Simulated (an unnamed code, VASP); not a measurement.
# Au in VASP and in the unnamed code

```
Au
1.0
    -3.16620    3.60255    1.43218
     3.60255   -3.16620    1.43218
     2.07107    2.07107   -0.63300
Au
2
Direct
  0.00744 0.99256 0.00000
  0.74256 0.25744 0.50000
```

Alike in both runs: task single point; functional PBE; k mesh 13 × 13 × 12; occupations fermi-dirac, width 0.1 eV; no spin polarisation.

|  | VASP | unnamed code |
| --- | --- | --- |
| version | VASP 6.6.1 | unnamed code |
| potentials or method | VASP PAW PBE potentials, release 64 (Au) | plane waves (420 eV) with PAW, scalar-relativistic |
| plane-wave cutoff (eV) | 500 | 420 |
| valence electrons in the cell | 22 | 38 |

The unnamed code gave:

| Property | Result |
| --- | --- |
| pressure (GPa) | -10.4 |
| traceless stress, the component that is largest in VASP (GPa) | 0.91 |

Estimate VASP's values.

pressure (GPa): -10.5; traceless stress, the component that is largest in VASP (GPa): 0.91.

The functional is the same, so the differences come from potentials, cutoffs and numerics. VASP's potentials hold 22 valence electrons a cell and the unnamed code's 38, so a difference there can come from the potentials and not from the codes.

Spin-orbit coupling is off throughout.

Cost of the runs:

|  | VASP | unnamed code |
| --- | --- | --- |
| wall time | not given | 26 s |
| run on | 1 core | 1 thread |
| processor | virtual AMD Turin | Intel Xeon Platinum 8259CL (Skylake/Cascade Lake) |
| launch command | `mpirun -np 1 vasp_std > vasp.out` | `dft run input.yaml --threads 1 --pin off --max-ram 3584MiB --backend cpu --events-out ev --progress --plain --runs-dir out` |

Each run was timed once on a shared host, so it is rough. A time includes anything else that the run computed. The unnamed code was a development build.
